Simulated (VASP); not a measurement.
Write the native input for VASP 6.6.1 that does the following.

* Task: single point
* Functional: PBE
* Potentials or basis: VASP PAW PBE potentials, release 64 (Si, C)
* Cutoff: 600 eV
* k mesh: 12 × 12 × 16
* Occupations: gaussian, width 0.1 eV
* Spin: no spin polarisation
* Dipole correction: no
* Further INCAR settings: ALGO = Normal; EDIFF = 1e-06; NBANDS = 13

The structure of Si2C lies in POSCAR:

```
Si2C
1.0
    4.1255158830      0.0000000000      0.0000000000
   -2.0627579415      3.5728015584      0.0000000000
    0.0000000000      0.0000000000      2.5637591202
Si C
2 1
Direct
    0.3333333333      0.6666666667      0.0000000000
    0.6666666667      0.3333333333      0.0000000000
    0.0000000000      0.0000000000      0.5000000000
```

The cell was generated, and may not be a known phase.

These files were run (other wordings do the same):

INCAR

```
SYSTEM = Si2C
PREC = Accurate
ENCUT = 600
EDIFF = 1E-6
ISMEAR = 0
SIGMA = 0.1
LREAL = .FALSE.
LASPH = .TRUE.
NELM = 120
ALGO = Normal
ISIF = 2
LWAVE = .FALSE.
LCHARG = .FALSE.
GGA = PE
NBANDS = 13
GGA_COMPAT = .FALSE.
```

KPOINTS

```
Automatic mesh
0
G
  12 12 16
  0 0 0
```

Potentials or basis: VASP PAW PBE potentials, release 64 (Si, C).

The run is started by

```console
$ cat potpaw_PBE.64/Si/POTCAR potpaw_PBE.64/C/POTCAR > POTCAR
$ mpirun -np 1 vasp_std > vasp.out
```

It gave:

```
Pressure               : -0.1 GPa
Band gap on the k mesh : zero (bands 6 and 7 overlap by 5.30 eV)
```

Run time: 100 s on 1 thread of Intel Xeon 8481C, with other jobs on the host, peak memory 0.23 GiB.
